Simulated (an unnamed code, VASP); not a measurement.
**One calculation of SiW3, two programs**

The input INCAR:

```
SYSTEM = SiW3
PREC = Accurate
ENCUT = 520
EDIFF = 1E-7
ISMEAR = 0
SIGMA = 0.15
LREAL = .False.
LASPH = .True.
NELM = 60
ALGO = Fast
ISIF = 2
LWAVE = .False.
LCHARG = .False.
GGA = PE
NBANDS = 31
```

Contents of KPOINTS:

```
Automatic mesh
0
Gamma
  14 14 14
  0 0 0
```

The input POSCAR:

```
SiW3
1.0
   -2.6037661906      2.6037661906      2.6037661906
    2.6037661906     -2.6037661906      2.6037661906
    2.6037661906      2.6037661906     -2.6037661906
Si W
1 3
Direct
    0.0192029531      0.0192029531      0.0000000000
    0.5000000000      0.5000000000      0.0000000000
    0.5000000000      0.0000000000      0.5000000000
    0.0000000000      0.5000000000      0.5000000000
```

Input for the unnamed code:

```yaml
crystal:
  lattice:
    - [-2.6037661906, 2.6037661906, 2.6037661906]
    - [2.6037661906, -2.6037661906, 2.6037661906]
    - [2.6037661906, 2.6037661906, -2.6037661906]
  atoms:
    - { symbol: Si, position: [0.0192029531, 0.0192029531, 0.0] }
    - { symbol: W, position: [0.5, 0.5, 0.0] }
    - { symbol: W, position: [0.5, 0.0, 0.5] }
    - { symbol: W, position: [0.0, 0.5, 0.5] }
basis:
  ecutwfc: 420
kpoints:
  mp_grid: { grid: [14, 14, 14] }
hamiltonian:
  xc: pbe
scf:
  occupations: { method: gaussian, width: 0.15 }
output:
  forces: true
  stress: true
  eigenvalues: true
```

Change from the starting cell: all Si atoms moved -0.100 Å, as atom 1 towards its neighbour atom 2 (W) at 2.604 Å.

Alike in both runs: task single point; functional PBE; k mesh 14 × 14 × 14; occupations gaussian, width 0.15 eV; no spin polarisation.

|  | VASP | unnamed code |
| --- | --- | --- |
| version | VASP 6.6.1 | unnamed code |
| potentials or method | VASP PAW PBE potentials, release 64 (Si, W_sv) | scalar-relativistic, plane waves, PAW |
| plane-wave cutoff (eV) | 520 | 420 |
| valence electrons in the cell | 46 | 46 |

VASP gave:

| Item | Value |
| --- | --- |
| gap on the k mesh at the Fermi level (eV) | none |
| pressure (GPa) | 0.7 |
| traceless stress, the component that is largest in VASP (GPa) | 0.78 |
| rms of the force components (eV/Å) | 0.290 |

**Question.** Which values does the unnamed code return?

**Answer.** gap on the k mesh at the Fermi level (eV): none; pressure (GPa): 0.4; traceless stress, the component that is largest in VASP (GPa): 0.77; rms of the force components (eV/Å): 0.290.

Atom by atom the forces differ by 0.000 eV/Å (rms over components). A gap of «none» marks a metal or a gap that the smearing closes.

Neither program's run includes spin-orbit coupling.

Time and hardware:

- unnamed code: 30 s of wall time on 1 thread of an Intel Xeon Platinum 8259CL (Skylake/Cascade Lake), started by `dft run input.yaml --threads 1 --pin off --max-ram 2560MiB --backend cpu --events-out ev --progress --plain --runs-dir out`.

Each time is that of a single run on a shared host, so it is rough. A run may also have computed things that aren't shown. The unnamed code was a development build.
